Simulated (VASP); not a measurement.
# BaPtPbSe3 (P-4m2) in VASP: single point with PBE

Aim: the single point of BaPtPbSe3 with PBE.

All numbers are computed with VASP 6.6.1; they aren't measurements. Logs are shortened: lines on timing, memory, paths and dates and some standing lists are left out, and cuts for length are marked.

**1. The cell of the first run**

It takes space group P-4m2 (No. 115, tetragonal). The conventional cell has a = 5.394 Å, b = 5.394 Å, c = 6.235 Å, α = 90.00°, β = 90.00°, γ = 90.00°. Ba (site symmetry -4m2) has 6 Se at 2.89 to 3.12 Å and 4 Pt at 3.81 Å within 3.9 Å. Pt (site symmetry -4m2) has 4 Se at 2.89 Å and 2 Pb at 3.12 Å and 4 Ba at 3.81 Å within 3.9 Å. Within 4.1 Å of Pb (site symmetry -4m2) lie 2 Pt at 3.12 Å and 8 Se at 3.41 to 3.81 Å. Se (site symmetry 2mm) has 2 Ba at 2.89 Å and 2 Pt at 2.89 Å and 2 Pb at 3.41 Å and 2 Se at 3.41 Å within 3.8 Å. Within 4.1 Å of Se (site symmetry -4m2) lie 2 Ba at 3.12 Å and 4 Se at 3.41 Å and 4 Pb at 3.81 Å.

The cell was generated, and may not be a known phase.

**2. Single point, PBE**

File INCAR:

```
  PREC = Accurate
  ENCUT = 500
  EDIFF = 1E-6
  ISMEAR = 0
  SIGMA = 0.15
  LREAL = False
  LASPH = True
  NELM = 120
  ALGO = Normal
  ISIF = 2
  LWAVE = False
  LCHARG = True
  GGA = PE
  LELF = True
  LVHAR = True
  NBANDS = 35
  GGA_COMPAT = False
```

File KPOINTS:

```
regular mesh
0
Gamma
  2 2 2
```

File POSCAR:

```
BaPtPbSe3
1.0
    5.3936260302      0.0000000000      0.0000000000
    0.0000000000      5.3936260302      0.0000000000
    0.0000000000      0.0000000000      6.2347604712
Ba Pt Pb Se
1 1 1 3
Direct
    0.0000000000      0.0000000000      0.0000000000
    0.5000000000      0.5000000000      0.0000000000
    0.5000000000      0.5000000000      0.5000000000
    0.0000000000      0.5000000000      0.1644901198
    0.5000000000      0.0000000000      0.8355098802
    0.0000000000      0.0000000000      0.5000000000
```

Potentials or basis: VASP PAW PBE potentials, release 64 (Ba_sv, Pt, Pb_d, Se).

On the command line:

```console
$ cat potpaw_PBE.64/Ba_sv/POTCAR potpaw_PBE.64/Pt/POTCAR potpaw_PBE.64/Pb_d/POTCAR potpaw_PBE.64/Se/POTCAR > POTCAR
$ mpirun -np 1 vasp_std > vasp.out
```

OUTCAR:

```text
PREC = Accurate
   ENCUT = 500
   EDIFF = 1E-6
   ISMEAR = 0
   LREAL = False
   LASPH = True
   NELM = 120
   ISIF = 2
   GGA = PE

 ion  position               nearest neighbor table
   1  0.000  0.000  0.000-   4 2.89   5 2.89   4 2.89   5 2.89   6 3.12   6 3.12   2 3.81   2 3.81
                             2 3.81   2 3.81
   2  0.500  0.500  0.000-   4 2.89   5 2.89   5 2.89   4 2.89   3 3.12   3 3.12   1 3.81   1 3.81
                             1 3.81   1 3.81
   3  0.500  0.500  0.500-   2 3.12   2 3.12   5 3.41   4 3.41   5 3.41   4 3.41
   4  0.000  0.500  0.164-   1 2.89   2 2.89   1 2.89   2 2.89   3 3.41   3 3.41
   5  0.500  0.000  0.836-   1 2.89   2 2.89   2 2.89   1 2.89   3 3.41   3 3.41
   6  0.000  0.000  0.500-   1 3.12   1 3.12

  LATTYP: Found a simple tetragonal cell.
 ALAT       =     5.3936260302
 C/A-ratio  =     1.1559497148

  Lattice vectors:

 A1 = (   5.3936260302,   0.0000000000,   0.0000000000)
 A2 = (   0.0000000000,   5.3936260302,   0.0000000000)
 A3 = (   0.0000000000,   0.0000000000,   6.2347604712)

Analysis of symmetry for initial positions (statically):
=====================================================================
 Subroutine PRICEL returns:
 Original cell was already a primitive cell.

 Routine SETGRP: Setting up the symmetry group for a
 simple tetragonal supercell.

 Subroutine GETGRP returns: Found  8 space group operations
 (whereof  8 operations were pure point group operations)
 out of a pool of 16 trial point group operations.

The static configuration has the point symmetry D_2d.

Analysis of symmetry for dynamics (positions and initial velocities):
=====================================================================
 Subroutine PRICEL returns:
 Original cell was already a primitive cell.

 Routine SETGRP: Setting up the symmetry group for a
 simple tetragonal supercell.

 Subroutine GETGRP returns: Found  8 space group operations
 (whereof  8 operations were pure point group operations)
 out of a pool of 16 trial point group operations.

The dynamic configuration has the point symmetry D_2d.

 Subroutine INISYM returns: Found  8 space group operations
 (whereof  8 operations are pure point group operations),
 and found     1 'primitive' translations

----------------------------------------------------------------------------------------

                                     Primitive cell

  volume of cell :     181.3767

  direct lattice vectors                    reciprocal lattice vectors
     5.393626030  0.000000000  0.000000000     0.185404030  0.000000000  0.000000000
     0.000000000  5.393626030  0.000000000     0.000000000  0.185404030  0.000000000
     0.000000000  0.000000000  6.234760471     0.000000000  0.000000000  0.160391086

  length of vectors
     5.393626030  5.393626030  6.234760471     0.185404030  0.185404030  0.160391086

  position of ions in fractional coordinates (direct lattice)
     0.000000000  0.000000000  0.000000000
     0.500000000  0.500000000  0.000000000
     0.500000000  0.500000000  0.500000000
     0.000000000  0.500000000  0.164490120
     0.500000000  0.000000000  0.835509880
     0.000000000  0.000000000  0.500000000

  ion indices of the primitive-cell ions
   primitive index   ion index
                 1           1
                 2           2
                 3           3
                 4           4
                 5           5
                 6           6

----------------------------------------------------------------------------------------

 KPOINTS: regular mesh

Automatic generation of k-mesh.
 Grid dimensions read from file:
 generate k-points for:    2    2    2

 Generating k-lattice:

  Cartesian coordinates                     Fractional coordinates (reciprocal lattice)
     0.092702015  0.000000000  0.000000000     0.500000000  0.000000000  0.000000000
     0.000000000  0.092702015  0.000000000     0.000000000  0.500000000  0.000000000
     0.000000000  0.000000000  0.080195543     0.000000000  0.000000000  0.500000000

  Length of vectors
     0.092702015  0.092702015  0.080195543

  Shift w.r.t. Gamma in fractional coordinates (k-lattice)
     0.000000000  0.000000000  0.000000000

 Subroutine IBZKPT returns following result:
 ===========================================

 Found      6 irreducible k-points:

 Following reciprocal coordinates:
            Coordinates               Weight
  0.000000  0.000000  0.000000      1.000000
  0.500000  0.000000  0.000000      2.000000
  0.500000  0.500000  0.000000      1.000000
  0.000000  0.000000  0.500000      1.000000
  0.500000  0.000000  0.500000      2.000000
  0.500000  0.500000  0.500000      1.000000
   k-points           NKPTS =      6   k-points in BZ     NKDIM =      6   number of bands    NBANDS=     35
   number of dos      NEDOS =    301   number of ions     NIONS =      6
   total plane-waves  NPLWV =  76800
   dimension x,y,z NGX =    40 NGY =   40 NGZ =   48
   dimension x,y,z NGXF=    80 NGYF=   80 NGZF=   96
   ions per type =               1   1   1   3
   NGX,Y,Z   is equivalent  to a cutoff of  12.33, 12.33, 12.80 a.u.
   NGXF,Y,Z  is equivalent  to a cutoff of  24.66, 24.66, 25.60 a.u.
 SYSTEM =  unknown system
   PREC   = accura    normal or accurate (medium, high low for compatibility)
   ISTART =      0    job   : 0-new  1-cont  2-samecut
   ICHARG =      2    charge: 1-file 2-atom 10-const
   ISPIN  =      1    spin polarized calculation?
   LNONCOLLINEAR =      F non collinear calculations
   LSORBIT =      F    spin-orbit coupling
   LASPH  =      T    aspherical Exc in radial PAW
   ENCUT  =  500.0 eV  36.75 Ry    6.06 a.u.   9.83  9.83 11.37*2*pi/ulx,y,z
   NELM   =    120;   NELMIN=  2; NELMDL= -5     # of ELM steps
   EDIFF  = 0.1E-05   stopping-criterion for ELM
   LREAL  =      F    real-space projection
   EDIFFG = 0.1E-04   stopping-criterion for IOM
   NSW    =      0    number of steps for IOM
   IBRION =     -1    ionic relax: 0-MD 1-quasi-New 2-CG
   NFREE  =      0    steps in history (QN), initial steepest desc. (CG)
   ISIF   =      2    stress and relaxation
   ISYM   =      2    0-nonsym 1-usesym 2-fastsym
   POTIM  = 0.5000    time-step for ionic-motion
   TEBEG  =    0.0;   TEEND  =   0.0 temperature during run
   PSTRESS=    0.0 pullay stress
   NELECT =      52.0000    total number of electrons
   NUPDOWN=      -1.0000    fix difference up-down
   EMIN   =  10.00;   EMAX   =-10.00  energy-range for DOS
   EFERMI =   0.00;   METHOD = LEGACY
   ISMEAR =     0;   SIGMA  =   0.15  broadening in eV -4-tet -1-fermi 0-gaus
   EFERMI_NEDOS =   21; number of points for ismear=-14 and -15
   IALGO  =     38    algorithm
   IMIX   =      4    mixing-type and parameters
     AMIX     =   0.40;   BMIX     =  1.00
     AMIX_MAG =   1.60;   BMIX_MAG =  1.00
  volume/ion in A,a.u.               =      30.23       204.00
  Fermi-wavevector in a.u.,A,eV,Ry     =   1.079482  2.039925 15.854620  1.165282
  Thomas-Fermi vector in A             =   2.215448
   LORBIT       =      0    0 simple, 1 ext, 2 COOP (PROOUT), +10 PAW based schemes
   GGA     = PE    functional components
   LHFCALC =     F    Hartree Fock is set to
   AEXX    =    0.0000 exact exchange contribution
   IVDW    =     0    specifies the selected vdW correction
   LEPSILON=     F    determine dielectric tensor
   LRPA    =     F    only Hartree local field effects (RPA)
 non-spin polarized calculation
 Gauss-broadening in eV      SIGMA  =   0.15
  energy-cutoff  :      500.00
  volume of cell :      181.38
 maximum number of plane-waves:      4638
 NGX is ok and might be reduce to    40

 number of electron      52.0000000 magnetization

 Free energy of the ion-electron system (eV)
  ---------------------------------------------------
  ext. energy  EPLUGINS =         0.00000000
  ---------------------------------------------------
  free energy    TOTEN  =       -23.23810736 eV

  energy without entropy =      -23.18414220  energy(sigma->0) =      -23.21112478

 E-fermi :   3.1455     XC(G=0):  -9.1247

 val. band max:        3.1395178611   @ k =   0.5000   0.0000   0.0000
 cond. band min:       3.2664591949   @ k =   0.0000   0.0000   0.5000
 fundamental gap:      0.1269413338
 Fermi energy:         3.1455219961

 k-point     1 :       0.0000    0.0000    0.0000
  band No.  band energies     occupation
      1     -22.9871      2.00000
      2     -14.2498      2.00000
      3     -14.2365      2.00000
      4     -14.1098      2.00000
      5     -14.1098      2.00000
      6     -14.0826      2.00000
[... 27 lines left out ...]
     34       8.3882      0.00000
     35       8.9517      0.00000

 k-point     2 :       0.5000    0.0000    0.0000
  band No.  band energies     occupation
      1     -22.9801      2.00000
      2     -14.2469      2.00000
      3     -14.2375      2.00000
      4     -14.1132      2.00000
      5     -14.1097      2.00000
      6     -14.0815      2.00000
[... 27 lines left out ...]
     34       8.4259      0.00000
     35       8.6472      0.00000

 k-point     3 :       0.5000    0.5000    0.0000
  band No.  band energies     occupation
      1     -22.9735      2.00000
      2     -14.2438      2.00000
      3     -14.2392      2.00000
      4     -14.1131      2.00000
      5     -14.1131      2.00000
      6     -14.0807      2.00000
[... 27 lines left out ...]
     34       8.4110      0.00000
     35       9.5478      0.00000

 k-point     4 :       0.0000    0.0000    0.5000
  band No.  band energies     occupation
      1     -22.9861      2.00000
      2     -14.2497      2.00000
      3     -14.2365      2.00000
      4     -14.1092      2.00000
      5     -14.1092      2.00000
      6     -14.0731      2.00000
[... 27 lines left out ...]
     34       9.5833      0.00000
     35       9.5833      0.00000

 k-point     5 :       0.5000    0.0000    0.5000
  band No.  band energies     occupation
      1     -22.9791      2.00000
      2     -14.2468      2.00000
      3     -14.2374      2.00000
      4     -14.1125      2.00000
      5     -14.1091      2.00000
      6     -14.0720      2.00000
[... 27 lines left out ...]
     34       8.4852      0.00000
     35       8.9908      0.00000

 k-point     6 :       0.5000    0.5000    0.5000
  band No.  band energies     occupation
      1     -22.9725      2.00000
      2     -14.2438      2.00000
      3     -14.2394      2.00000
      4     -14.1128      2.00000
      5     -14.1128      2.00000
      6     -14.0713      2.00000
[... 27 lines left out ...]
     34       8.6308      0.00000
     35       9.3383      0.00000

------------------------ aborting loop because EDIFF is reached ----------------------------------------

  FORCE on cell =-STRESS in cart. coord.  units (eV):
  Direction    XX          YY          ZZ          XY          YZ          ZX
  --------------------------------------------------------------------------------------
  -------------------------------------------------------------------------------------
  Total        0.5063121      0.5063121      0.4336204      0.0000000      0.0000000      0.0000000
  in kB        4.4724706      4.4724706      3.8303538      0.0000000      0.0000000      0.0000000
  external PRESSURE =       4.2584317 kB  Pullay stress =       0.0000000 kB

 VOLUME and BASIS-vectors are now :
 -----------------------------------------------------------------------------
  energy-cutoff  :      500.00
  volume of cell :      181.38
      direct lattice vectors                 reciprocal lattice vectors
     5.393626030  0.000000000  0.000000000     0.185404030  0.000000000  0.000000000
     0.000000000  5.393626030  0.000000000     0.000000000  0.185404030  0.000000000
     0.000000000  0.000000000  6.234760471     0.000000000  0.000000000  0.160391086

 POSITION                                       TOTAL-FORCE (eV/Angst)
 -----------------------------------------------------------------------------------
      0.00000      0.00000      0.00000        -0.000000      0.000000      0.000000
      2.69681      2.69681      0.00000        -0.000000      0.000000      0.000000
      2.69681      2.69681      3.11738        -0.000000     -0.000000      0.000000
      0.00000      2.69681      1.02556         0.000000      0.000000      0.095096
      2.69681      0.00000      5.20920        -0.000000      0.000000     -0.095096
      0.00000      0.00000      3.11738         0.000000      0.000000      0.000000
 -----------------------------------------------------------------------------------
    total drift:                                0.000000      0.000000     -0.000000

  FREE ENERGIE OF THE ION-ELECTRON SYSTEM (eV)
  ---------------------------------------------------
  free  energy   TOTEN  =       -23.2381073558 eV

  energy  without entropy=      -23.1841421990  energy(sigma->0) =      -23.21112478
```

It took 1.7 min on 1 thread of Intel Xeon 8259CL, shared host; peak memory 0.25 GiB.

Results:

```yaml
Free_energy: -23.2381 eV
Pressure: 0.4 GPa
Largest_force: 0.095 eV/Å
Band_gap_on_the_k_mesh: zero (bands 26 and 27 overlap by 0.48 eV)
```

Forces in eV/Å, atoms in the order of the input:
```
Ba   0.000  0.000  0.000
Pt   0.000  0.000  0.000
Pb   0.000  0.000  0.000
Se   0.000  0.000  0.095
Se   0.000  0.000 -0.095
Se   0.000  0.000  0.000
```

Caveat: the k points lie up to 0.58 Å⁻¹ apart; spin-orbit coupling is left out, which moves the levels of the heavy elements.

The gap in the log of VASP goes by the Fermi energy; the results here count the filled bands.